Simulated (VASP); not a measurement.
Set up this calculation in VASP 6.6.1, as the native input.

| Quantity | Value |
| --- | --- |
| Task | single point |
| Functional | PBE |
| Potentials or basis | VASP PAW PBE potentials, release 64 (Pr, Bi_d, C) |
| Cutoff | 520 eV |
| k mesh | 4 × 4 × 4 |
| Occupations | gaussian, width 0.1 eV |
| Spin | no spin polarisation |
| Dipole correction | no |
| Further INCAR settings | ALGO = Normal; EDIFF = 1e-06; NBANDS = 23 |

The structure of PrBiC lies in POSCAR:

```
PrBiC
1.0
    3.7921047000      0.0000000000      0.0000000000
    0.0000000000      3.7921047000      0.0000000000
    0.0000000000      0.0000000000      6.2864348700
Pr Bi C
1 1 1
Direct
    0.5000000000      0.5000000000      0.0000000000
    0.5000000000      0.5000000000      0.5000000000
    0.0000000000      0.0000000000      0.0000000000
```

The input as run:

INCAR

```
  PREC = Accurate
  ENCUT = 520
  EDIFF = 1E-6
  ISMEAR = 0
  SIGMA = 0.1
  LREAL = False
  LASPH = True
  NELM = 60
  ALGO = Normal
  ISIF = 2
  LWAVE = False
  LCHARG = False
  GGA = PE
  NBANDS = 23
```

KPOINTS

```
regular mesh
0
Gamma
  4 4 4
```

Potentials or basis: VASP PAW PBE potentials, release 64 (Pr, Bi_d, C).

Launch:

```sh
$ cat potpaw_PBE.64/Pr/POTCAR potpaw_PBE.64/Bi_d/POTCAR potpaw_PBE.64/C/POTCAR > POTCAR
$ mpirun -np 1 vasp_std > vasp.out
```

Results of the run:

The pressure is -8.4 GPa. The band gap on the k mesh is zero (band 16 reaches 3.96 eV, above the bottom of band 17 at 3.76 eV).

Caveat: the k points lie up to 0.41 Å⁻¹ apart; spin-orbit coupling is left out, which moves the levels of the heavy elements; without U or exact exchange the f levels are misplaced, which can close gaps and shift moments and volumes.

Run time: 38 s on 1 thread of Intel(R) Xeon(R) 6975P-C (Granite Rapids), on a shared host, peak memory 0.21 GiB.
